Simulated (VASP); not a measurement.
Set up this calculation in VASP 6.6.1, as the native input.

```yaml
Task: single point
Functional: PBE
Potentials_or_basis: VASP PAW PBE potentials, release 64 (Hf_pv, La)
Cutoff: 500 eV
k_mesh: 7 × 7 × 7
Occupations: methfessel-paxton, width 0.0342 eV
Spin: no spin polarisation
Dipole_correction: no
Further_INCAR_settings: ALGO = Normal; EDIFF = 1e-06; NBANDS = 30
```

The structure of La3Hf lies in POSCAR:

```
La3Hf
1.0
    4.9639740000      0.0000000000      0.0000000000
    0.0000000000      4.9639740000      0.0000000000
    0.0000000000      0.0000000000      4.9639740000
Hf La
1 3
Direct
    0.0000000000      0.0000000000      0.0000000000
    0.0000000000      0.5000000000      0.5000000000
    0.5000000000      0.0000000000      0.5000000000
    0.5000000000      0.5000000000      0.0000000000
```

The input as run:

INCAR

```
ALGO = Normal
EDIFF = 1E-6
ENCUT = 500
GGA = PE
GGA_COMPAT = False
ISIF = 2
ISMEAR = 1
LASPH = True
LCHARG = True
LELF = True
LMAXMIX = 6
LREAL = False
LVHAR = True
LWAVE = False
NBANDS = 30
NELM = 200
PREC = Accurate
SIGMA = 0.0342
```

KPOINTS

```
k-points
0
Gamma
  7 7 7
```

Potentials or basis: VASP PAW PBE potentials, release 64 (Hf_pv, La).

Run with:

```sh
$ cat potpaw_PBE.64/Hf_pv/POTCAR potpaw_PBE.64/La/POTCAR > POTCAR
$ mpirun -np 1 vasp_std > vasp.out
```

It gave:

```
Pressure               : 2.1 GPa
Band gap on the k mesh : zero (an odd number of electrons rules out a gap without spin polarisation)
```

Caveat: spin-orbit coupling is left out, which moves the levels of the heavy elements.

Wall time 96 s on 1 thread of Intel Xeon 8259CL, with other jobs on the host, peak memory 0.25 GiB.
